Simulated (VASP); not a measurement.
Write the native input for VASP 6.6.1 that does the following.

```
Task                   : single point
Functional             : PBEsol
Potentials or basis    : VASP PAW PBE potentials, release 64 (Pd)
Cutoff                 : 500 eV
k mesh                 : 18 × 18 × 18
Occupations            : gaussian, width 0.1 eV
Spin                   : no spin polarisation
Dipole correction      : no
Further INCAR settings : ALGO = Normal; EDIFF = 1e-06; NBANDS = 11
```

The structure of Pd lies in POSCAR:

```
Pd
1.0
    0.0000000000      1.9373494834      1.9373494834
    1.9373494834      0.0000000000      1.9373494834
    1.9373494834      1.9373494834      0.0000000000
Pd
1
Direct
    0.0000000000      0.0000000000      0.0000000000
```

The input as run:

INCAR

```
ALGO = Normal
EDIFF = 1E-6
ENCUT = 500
GGA = PS
GGA_COMPAT = False
ISIF = 2
ISMEAR = 0
LASPH = True
LCHARG = False
LREAL = False
LWAVE = False
NBANDS = 11
NELM = 120
PREC = Accurate
SIGMA = 0.1
```

KPOINTS

```
k-points
0
Gamma
  18 18 18
```

Potentials or basis: VASP PAW PBE potentials, release 64 (Pd).

The run is started by

```sh
$ cat potpaw_PBE.64/Pd/POTCAR > POTCAR
$ mpirun -np 1 vasp_std > vasp.out
```

Results of the run:

The pressure is -0.2 GPa and the band gap on the k mesh is zero (bands 5 and 6 overlap by 1.62 eV).

Caveat: the PAW data sets were made with another functional, which shifts forces and pressure a little.

Wall time 18 s on 1 thread of Intel Xeon 8481C, with other jobs on the host, peak memory 0.15 GiB.
